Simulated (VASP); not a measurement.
# Tl2Br (Fd-3m) in VASP: further runs

Runs on Tl2Br. Level: r2SCAN. Tasks: single point.

All numbers are computed with VASP 6.6.1; they aren't measurements. Logs are shortened: lines on timing, memory, paths and dates and some standing lists are left out, and cuts for length are marked.

### Step 1. The cell of the first run

It takes space group Fd-3m (No. 227, cubic). Conventional cell: a = 8.916 Å, b = 8.916 Å, c = 8.916 Å, α = 90.00°, β = 90.00°, γ = 90.00°. Tl (site symmetry -3m) has 6 Tl at 3.15 Å and 6 Br at 3.70 Å within 4.1 Å. Br (site symmetry -43m) has 12 Tl at 3.70 Å and 4 Br at 3.86 Å within 4.9 Å.

### Step 2. Single point, r2SCAN

The input, POSCAR:

```
Tl2Br
1.0
    0.0000000000      4.4579949890      4.4579949890
    4.4579949890      0.0000000000      4.4579949890
    4.4579949890      4.4579949890      0.0000000000
Tl Br
4 2
Direct
    0.6250000000      0.6250000000      0.6250000000
    0.1250000000      0.6250000000      0.6250000000
    0.6250000000      0.6250000000      0.1250000000
    0.6250000000      0.1250000000      0.6250000000
    0.0000000000      0.0000000000      0.0000000000
    0.2500000000      0.2500000000      0.2500000000
```

The input, INCAR.step1:

```
SYSTEM = Tl2Br
ALGO = Normal
EDIFF = 1E-4
ENCUT = 520
GGA = PE
ISMEAR = 0
LASPH = .TRUE.
LCHARG = .FALSE.
LREAL = .FALSE.
LWAVE = .TRUE.
NBANDS = 42
NELM = 60
PREC = Accurate
SIGMA = 0.1
```

The input, INCAR.step2:

```
SYSTEM = Tl2Br
ALGO = Normal
EDIFF = 1E-7
ENCUT = 520
ISIF = 2
ISMEAR = 0
ISTART = 1
LASPH = .TRUE.
LCHARG = .FALSE.
LMIXTAU = .TRUE.
LREAL = .FALSE.
LWAVE = .FALSE.
METAGGA = R2SCAN
NBANDS = 42
NELM = 60
PREC = Accurate
SIGMA = 0.1
```

The input, KPOINTS:

```
k-points
0
G
  4 4 4
  0 0 0
```

Potentials or basis: VASP PAW PBE potentials, release 64 (Tl_d, Br).

Started as:

```sh
$ cat potpaw_PBE.64/Tl_d/POTCAR potpaw_PBE.64/Br/POTCAR > POTCAR
$ cp INCAR.step1 INCAR
$ mpirun -np 1 vasp_std > vasp.out
$ cp INCAR.step2 INCAR
$ mpirun -np 1 vasp_std > vasp.out
```

OUTCAR:

```text
SYSTEM = Tl2Br
   EDIFF = 1E-7
   ENCUT = 520
   ISIF = 2
   ISMEAR = 0
   ISTART = 1
   LASPH = .TRUE.
   LREAL = .FALSE.
   METAGGA = R2SCAN
   NELM = 60
   PREC = Accurate

 ion  position               nearest neighbor table
   1  0.625  0.625  0.625-   2 3.15   3 3.15   4 3.15   3 3.15   4 3.15   2 3.15
   2  0.125  0.625  0.625-   1 3.15   3 3.15   4 3.15   1 3.15   3 3.15   4 3.15
   3  0.625  0.625  0.125-   1 3.15   1 3.15   2 3.15   4 3.15   4 3.15   2 3.15
   4  0.625  0.125  0.625-   1 3.15   3 3.15   1 3.15   2 3.15   3 3.15   2 3.15
   5  0.000  0.000  0.000-
   6  0.250  0.250  0.250-

  LATTYP: Found a face centered cubic cell.
 ALAT       =     8.9159899780

  Lattice vectors:

 A1 = (   0.0000000000,   4.4579949890,   4.4579949890)
 A2 = (   4.4579949890,   0.0000000000,   4.4579949890)
 A3 = (   4.4579949890,   4.4579949890,   0.0000000000)

Analysis of symmetry for initial positions (statically):
=====================================================================
 Subroutine PRICEL returns:
 Original cell was already a primitive cell.

 Routine SETGRP: Setting up the symmetry group for a
 face centered cubic supercell.

 Subroutine GETGRP returns: Found 48 space group operations
 (whereof 24 operations were pure point group operations)
 out of a pool of 48 trial point group operations.

The static configuration has the point symmetry T_d .
 The point group associated with its full space group is O_h .

Analysis of symmetry for dynamics (positions and initial velocities):
=====================================================================
 Subroutine PRICEL returns:
 Original cell was already a primitive cell.

 Routine SETGRP: Setting up the symmetry group for a
 face centered cubic supercell.

 Subroutine GETGRP returns: Found 48 space group operations
 (whereof 24 operations were pure point group operations)
 out of a pool of 48 trial point group operations.

The dynamic configuration has the point symmetry T_d .
 The point group associated with its full space group is O_h .

 Subroutine INISYM returns: Found 48 space group operations
 (whereof 24 operations are pure point group operations),
 and found     1 'primitive' translations

----------------------------------------------------------------------------------------

[... 82 lines left out ...]
   NELM   =     60;   NELMIN=  2; NELMDL=  0     # of ELM steps
   EDIFF  = 0.1E-06   stopping-criterion for ELM
   LREAL  =      F    real-space projection
   EDIFFG = 0.1E-05   stopping-criterion for IOM
   NSW    =      0    number of steps for IOM
   IBRION =     -1    ionic relax: 0-MD 1-quasi-New 2-CG
   NFREE  =      0    steps in history (QN), initial steepest desc. (CG)
   ISIF   =      2    stress and relaxation
   ISYM   =      2    0-nonsym 1-usesym 2-fastsym
   POTIM  = 0.5000    time-step for ionic-motion
   TEBEG  =    0.0;   TEEND  =   0.0 temperature during run
   PSTRESS=    0.0 pullay stress
   NELECT =      66.0000    total number of electrons
   NUPDOWN=      -1.0000    fix difference up-down
   EMIN   =  10.00;   EMAX   =-10.00  energy-range for DOS
   EFERMI =   0.00;   METHOD = LEGACY
   ISMEAR =     0;   SIGMA  =   0.10  broadening in eV -4-tet -1-fermi 0-gaus
   EFERMI_NEDOS =   21; number of points for ismear=-14 and -15
   IALGO  =     38    algorithm
   IMIX   =      4    mixing-type and parameters
     AMIX     =   0.40;   BMIX     =  1.00
     AMIX_MAG =   1.60;   BMIX_MAG =  1.00
  volume/ion in A,a.u.               =      29.53       199.29
  Fermi-wavevector in a.u.,A,eV,Ry     =   1.177895  2.225899 18.877221  1.387437
  Thomas-Fermi vector in A             =   2.314234
   LORBIT       =      0    0 simple, 1 ext, 2 COOP (PROOUT), +10 PAW based schemes
   METAGGA = R2SCAN    functional components
   LHFCALC =     F    Hartree Fock is set to
   AEXX    =    0.0000 exact exchange contribution
   IVDW    =     0    specifies the selected vdW correction
   LEPSILON=     F    determine dielectric tensor
   LRPA    =     F    only Hartree local field effects (RPA)
 non-spin polarized calculation
 Gauss-broadening in eV      SIGMA  =   0.10
  energy-cutoff  :      520.00
  volume of cell :      177.19
 maximum number of plane-waves:      4802
 NGX is ok and might be reduce to    48

 number of electron      66.0000004 magnetization

 Free energy of the ion-electron system (eV)
  ---------------------------------------------------
  ext. energy  EPLUGINS =         0.00000000
  ---------------------------------------------------
  free energy    TOTEN  =      -241.41135061 eV

  energy without entropy =     -241.40263421  energy(sigma->0) =     -241.40699241

 E-fermi :   4.8029     XC(G=0): -10.0174

 val. band max:        4.7825791914   @ k =   0.5000   0.5000   0.0000
 cond. band min:       5.5262706814   @ k =   0.0000   0.0000   0.0000
 fundamental gap:      0.7436914901
 Fermi energy:         4.8028591763

 k-point     1 :       0.0000    0.0000    0.0000
  band No.  band energies     occupation
      1     -10.6854      2.00000
      2     -10.2326      2.00000
      3      -8.4628      2.00000
      4      -8.0472      2.00000
      5      -8.0472      2.00000
      6      -8.0472      2.00000
[... 349 lines left out ...]
     41      11.0192      0.00000
     42      11.0192      0.00000

------------------------ aborting loop because EDIFF is reached ----------------------------------------

  FORCE on cell =-STRESS in cart. coord.  units (eV):
  Direction    XX          YY          ZZ          XY          YZ          ZX
  --------------------------------------------------------------------------------------
  -------------------------------------------------------------------------------------
  Total        3.6095691      3.6095691      3.6095691     -0.0000000     -0.0000000      0.0000000
  in kB       32.6375253     32.6375253     32.6375253     -0.0000000     -0.0000000      0.0000000
  external PRESSURE =      32.6375253 kB  Pullay stress =       0.0000000 kB

 VOLUME and BASIS-vectors are now :
 -----------------------------------------------------------------------------
  energy-cutoff  :      520.00
  volume of cell :      177.19
      direct lattice vectors                 reciprocal lattice vectors
     0.000000000  4.457994989  4.457994989    -0.112158044  0.112158044  0.112158044
     4.457994989  0.000000000  4.457994989     0.112158044 -0.112158044  0.112158044
     4.457994989  4.457994989  0.000000000     0.112158044  0.112158044 -0.112158044

 POSITION                                       TOTAL-FORCE (eV/Angst)
 -----------------------------------------------------------------------------------
      5.57249      5.57249      5.57249        -0.000000      0.000000     -0.000000
      5.57249      3.34350      3.34350        -0.000000      0.000000     -0.000000
      3.34350      3.34350      5.57249        -0.000000      0.000000     -0.000000
      3.34350      5.57249      3.34350        -0.000000      0.000000     -0.000000
      0.00000      0.00000      0.00000         0.000000      0.000000      0.000000
      2.22900      2.22900      2.22900        -0.000000     -0.000000     -0.000000
 -----------------------------------------------------------------------------------
    total drift:                                0.000000      0.000000      0.000000

  FREE ENERGIE OF THE ION-ELECTRON SYSTEM (eV)
  ---------------------------------------------------
  free  energy   TOTEN  =      -241.4113506148 eV

  energy  without entropy=     -241.4026342072  energy(sigma->0) =     -241.40699241
```

OSZICAR.step1:

```text
N       E                     dE             d eps       ncg     rms          rms(c)
DAV:   1     0.388440709550E+03    0.38844E+03   -0.34299E+04   672   0.145E+03
DAV:   2     0.364090893792E+01   -0.38480E+03   -0.37176E+03   776   0.318E+02
DAV:   3    -0.141594953998E+02   -0.17800E+02   -0.17554E+02   772   0.533E+01
DAV:   4    -0.143855611162E+02   -0.22607E+00   -0.22564E+00   732   0.600E+00
DAV:   5    -0.143883490821E+02   -0.27880E-02   -0.27878E-02   754   0.743E-01    0.657E+00
DAV:   6    -0.138054353900E+02    0.58291E+00   -0.77832E-01   740   0.412E+00    0.438E+00
DAV:   7    -0.137574797387E+02    0.47956E-01   -0.37978E-01   716   0.221E+00    0.202E+00
DAV:   8    -0.137565640494E+02    0.91569E-03   -0.78069E-02   726   0.119E+00    0.263E-01
DAV:   9    -0.137522588676E+02    0.43052E-02   -0.17454E-02   702   0.589E-01    0.963E-02
DAV:  10    -0.137523185985E+02   -0.59731E-04   -0.18286E-03   632   0.176E-01    0.514E-02
DAV:  11    -0.137523854280E+02   -0.66829E-04   -0.26641E-04   556   0.744E-02
   1 F= -.13752385E+02 E0= -.13746799E+02  d E =-.111736E-01
```

It took 11 min on 1 thread of Intel Xeon 8259CL, shared host; peak memory 0.38 GiB.

What came out:

* Free energy: -241.4114 eV
* Pressure: 3.3 GPa
* Band gap on the k mesh: zero (bands 33 and 34 overlap by 1.25 eV)

Levels at points of the mesh, in eV from the Fermi level:
```
           k point  band 29  band 30  band 31  band 32  band 33  band 34  band 35  band 36  band 37  band 38
(0.00, 0.00, 0.00)    -3.42    -3.22    -3.17    -3.17    -3.17     0.72     0.72     0.88     0.88     0.88
(0.50, 0.00, 0.00)    -3.01    -2.77    -2.43    -2.43    -0.90     1.14     1.14     3.61     3.67     3.67
(0.50, 0.50, 0.00)    -2.69    -2.69    -2.34    -2.34    -0.02    -0.02     3.26     3.26     3.57     3.57
```

Caveat: the cell stands under pressure; the PAW data sets were made with another functional, which shifts forces and pressure a little; spin-orbit coupling is left out, which moves the levels of the heavy elements.

### Step 3. Single point, r2SCAN

This run uses another cell than the first one, of 32.80 Å³/atom.

Edit POSCAR of step 2 so:

```diff
@@ -2,5 +2,5 @@
 1.0
-    0.0000000000      4.4579949890      4.4579949890
-    4.4579949890      0.0000000000      4.4579949890
-    4.4579949890      4.4579949890      0.0000000000
+    0.0000000000      4.6168350996      4.6168350996
+    4.6168350996      0.0000000000      4.6168350996
+    4.6168350996      4.6168350996      0.0000000000
 Tl Br
```

INCAR.step1 is that of step 2.

INCAR.step2 is that of step 2.

The input, KPOINTS:

```
k-points
0
G
  8 8 8
  0 0 0
```

Potentials or basis: VASP PAW PBE potentials, release 64 (Tl_d, Br).

Started as:

```sh
$ cat potpaw_PBE.64/Tl_d/POTCAR potpaw_PBE.64/Br/POTCAR > POTCAR
$ cp INCAR.step1 INCAR
$ mpirun -np 1 vasp_std > vasp.out
$ cp INCAR.step2 INCAR
$ mpirun -np 1 vasp_std > vasp.out
```

It took 37 min on 1 thread of Intel Xeon 8259CL, shared host; peak memory 0.48 GiB.

The run converged. Its results:

```yaml
Free_energy: -241.5445 eV
Pressure: 0.0 GPa
Band_gap_on_the_k_mesh: zero (bands 33 and 34 overlap by 1.10 eV)
```

Levels at points of the mesh, in eV from the Fermi level:
| k point | band 30 | band 31 | band 32 | band 33 | band 34 | band 35 | band 36 | band 37 |
| --- | --- | --- | --- | --- | --- | --- | --- | --- |
| (0.00, 0.00, 0.00) | -3.17 | -3.17 | -3.17 | -3.11 | 0.57 | 0.57 | 0.57 | 0.65 |
| (0.50, 0.00, 0.00) | -2.82 | -2.53 | -2.53 | -1.08 | 0.90 | 0.90 | 2.89 | 3.23 |
| (0.50, 0.50, 0.00) | -2.82 | -2.41 | -2.41 | -0.23 | -0.23 | 2.92 | 2.92 | 3.10 |

Caveat: the PAW data sets were made with another functional, which shifts forces and pressure a little; spin-orbit coupling is left out, which moves the levels of the heavy elements.

### Step 4. Single point, r2SCAN

This run uses another cell than the first one, of 32.80 Å³/atom.

POSCAR is that of step 3.

The input, INCAR.step1:

```
PREC     = Accurate       # precision mode
ENCUT    = 520            # plane-wave cutoff, eV
ISMEAR   = 0              # smearing method
SIGMA    = 0.1            # smearing width, eV
LREAL    = False          # projectors in reciprocal space
LASPH    = True           # aspherical terms in the spheres
NELM     = 100            # most SCF steps
NBANDS   = 42             # bands
GGA      = PE             # functional
ALGO     = Normal         # electronic algorithm
EDIFF    = 1E-4           # SCF threshold, eV
LWAVE    = True           # write WAVECAR
LCHARG   = False          # write CHGCAR
```

The input, INCAR.step2:

```
PREC     = Accurate       # precision mode
ENCUT    = 520            # plane-wave cutoff, eV
EDIFF    = 1E-7           # SCF threshold, eV
ISMEAR   = 0              # smearing method
SIGMA    = 0.1            # smearing width, eV
LREAL    = False          # projectors in reciprocal space
LASPH    = True           # aspherical terms in the spheres
NELM     = 100            # most SCF steps
ALGO     = Normal         # electronic algorithm
ISIF     = 2              # what is computed and relaxed
LWAVE    = False          # write WAVECAR
LCHARG   = False          # write CHGCAR
METAGGA  = R2SCAN         # meta-GGA
LMIXTAU  = True         
NBANDS   = 42             # bands
ISTART   = 1
```

The input, KPOINTS:

```
Automatic mesh
0
Gamma
  8 8 8
```

Started as:

```sh
$ cat potpaw_PBE.64/Tl_d/POTCAR potpaw_PBE.64/Br/POTCAR > POTCAR
$ cp INCAR.step1 INCAR
$ mpirun -np 1 vasp_std > vasp.out
$ cp INCAR.step2 INCAR
$ mpirun -np 1 vasp_std > vasp.out
```

It took 49 min on 1 thread of Intel Xeon 8259CL, shared host; peak memory 0.49 GiB.

Results (log left out):

```yaml
Free_energy: -241.5445 eV
Pressure: 0.0 GPa
Band_gap_on_the_k_mesh: zero (bands 33 and 34 overlap by 1.10 eV)
```

Levels at points of the mesh, in eV from the Fermi level:
```
           k point  band 31  band 32  band 33  band 34  band 35  band 36
(0.00, 0.00, 0.00)    -3.17    -3.17    -3.11     0.57     0.57     0.57
(0.50, 0.00, 0.00)    -2.53    -2.53    -1.08     0.90     0.90     2.89
(0.50, 0.50, 0.00)    -2.41    -2.41    -0.23    -0.23     2.92     2.92
```

Caveat: the PAW data sets were made with another functional, which shifts forces and pressure a little; spin-orbit coupling is left out, which moves the levels of the heavy elements.

The gap in the log of VASP goes by the Fermi energy; the results here count the filled bands.